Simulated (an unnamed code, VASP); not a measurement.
One calculation of Si3N4, two programs

```
Si N
1.0
     7.61988    0.00000    0.00000
    -3.80994    6.59901    0.00000
     0.00000    0.00000    2.91034
Si N
6 8
Direct
  0.76786 0.17420 0.32563
  0.59366 0.76786 0.82563
  0.82580 0.59366 0.32563
  0.23214 0.82580 0.82563
  0.40634 0.23214 0.32563
  0.17420 0.40634 0.82563
  0.02992 0.32998 0.32563
  0.69994 0.02992 0.82563
  0.67002 0.69994 0.32563
  0.97008 0.67002 0.82563
  0.30006 0.97008 0.32563
  0.32998 0.30006 0.82563
  0.33333 0.66667 0.82563
  0.66667 0.33333 0.32563
```

Alike in both runs: functional PBE; dispersion D3(BJ); k mesh 3 × 3 × 8; occupations gaussian, width 0.1 eV; no spin polarisation.

The unnamed code relaxed the structure, and its values are those at the end. VASP's run is a single point on that final structure, the one shown.

|  | VASP | unnamed code |
| --- | --- | --- |
| version | VASP 6.6.1 | unnamed code |
| potentials or method | VASP PAW PBE potentials, release 64 (Si, N) | scalar-relativistic, plane waves, PAW |
| plane-wave cutoff (eV) | 520 | 420 |
| valence electrons in the cell | 64 | 64 |

The unnamed code gave:

| Quantity | Value |
| --- | --- |
| gap on the k mesh at the Fermi level (eV) | 4.34 |
| least direct gap on the mesh (eV) | 4.53 |
| pressure (GPa) | 0.1 |
| rms of the force components (eV/Å) | 0.011 |

**Question.** What did VASP give for the same quantities?

**Answer.** gap on the k mesh at the Fermi level (eV): 4.33; least direct gap on the mesh (eV): 4.52; pressure (GPa): -0.2; rms of the force components (eV/Å): 0.011.

How long it took:

|  | unnamed code | VASP |
| --- | --- | --- |
| wall time | 83 s | not given |
| run on | 4 threads | 1 core |
| processor | Intel Xeon at 2.5 GHz (Skylake/Cascade Lake) | Intel Xeon 8259CL |
| launch command | `dft run input.yaml --threads 4 --pin off --max-ram 10240MiB --backend cpu --events-out ev --progress --plain --runs-dir out` | `mpirun -np 1 vasp_std > vasp.out` |

Each run was timed once on a host shared with other jobs, which can slow it. The unnamed code's time covers its whole relaxation, of 13 steps. The unnamed code was a development build. These times show the scale of the cost.
